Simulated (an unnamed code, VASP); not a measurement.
# One calculation of HfF5, two programs

```
Hf F
1.0
     4.28797    0.00000    0.00000
    -2.14398    3.71349    0.00000
     0.00000    0.00000    4.60309
Hf F
1 5
Direct
  0.00000 0.00000 0.50000
  0.00000 0.33177 0.00000
  0.66823 0.66823 0.00000
  0.33177 0.00000 0.00000
  0.66667 0.33333 0.50000
  0.33333 0.66667 0.50000
```

Change from the starting cell: species swapped into the MgCd5 type (P-62m, No. 189).

Alike in both runs: task relaxation of cell and atoms; functional PBE; k mesh 6 × 6 × 4; occupations gaussian, width 0.1 eV; no spin polarisation.

|  | VASP | unnamed code |
| --- | --- | --- |
| version | VASP 6.6.1 | unnamed code |
| potentials or method | VASP PAW PBE potentials, release 64 (Hf_pv, F), cutoff 600 eV | scalar-relativistic, plane waves, PAW |
| valence electrons in the cell | 45 | 61 |

```tsv
	VASP	unnamed code	unnamed code less VASP
gap on the k mesh at the Fermi level, each at its own relaxed structure (eV)	none	none	-
relaxed volume (Å³/atom)	9.91	10.08	+0.178
relaxed cell length with the largest relative difference (Å)	4.418	4.453	+0.0350
```

A gap of «none» marks a metal or a gap that the smearing closes. VASP's potentials hold 45 valence electrons a cell and the unnamed code's 61, so a difference there can come from the potentials and not from the codes.

Neither program's run includes spin-orbit coupling. Noted on VASP's run: the volume moved by over 15 %.

Cost of the runs:

- unnamed code: 88 s of wall time on 1 thread of an Intel Xeon Platinum 8259CL (Skylake/Cascade Lake), started by `dft run input.yaml --threads 1 --pin off --max-ram 2560MiB --backend cpu --events-out ev --progress --plain --runs-dir out`.

Each time is that of a single run on a shared host, so it is rough. The unnamed code's time covers its whole relaxation, of 14 steps. The unnamed code was a development build.
